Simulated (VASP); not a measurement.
A run of VASP 6.6.1 is set up as follows.

INCAR

```
SYSTEM = PtC2
PREC = Accurate
ENCUT = 520
EDIFF = 1E-7
ISMEAR = 0
SIGMA = 0.1
LREAL = .False.
LASPH = .True.
NELM = 80
ALGO = Normal
ISIF = 2
LWAVE = .False.
LCHARG = .False.
GGA = PE
NBANDS = 16
```

The input KPOINTS:

```
regular mesh
0
Gamma
  6 6 4
  0 0 0
```

POSCAR

```
PtC2
1.0
    3.2000348947      0.0000000000      0.0000000000
    0.0000000000      3.2000348947      0.0000000000
    0.0000000000      0.0000000000      4.8817277547
Pt C
1 2
Direct
    0.0000000000      0.0000000000      0.0000000000
    0.5000000000      0.0000000000      0.2258013243
    0.0000000000      0.5000000000      0.7741986757
```

Potentials or basis: VASP PAW PBE potentials, release 64 (Pt, C).

Command:

```bash
$ cat potpaw_PBE.64/Pt/POTCAR potpaw_PBE.64/C/POTCAR > POTCAR
$ mpirun -np 1 vasp_std > vasp.out
```

(1) Estimate the pressure.

(2) Estimate the band gap on the k mesh.

(3) Estimate the largest force.

## Answers

(1) 0.4 GPa.

(2) zero (bands 9 and 10 overlap by 1.20 eV).

(3) 0.042 eV/Å.

Caveat: the cell differs from its parent crystal (atoms taken out); spin-orbit coupling is left out, which moves the levels of the heavy elements.

The PBE single point behind this (3 atoms in its input) took 7.8 s of wall time on one MPI rank of Intel Xeon 6975P-C (Granite Rapids). The host was shared, so the time is rough.
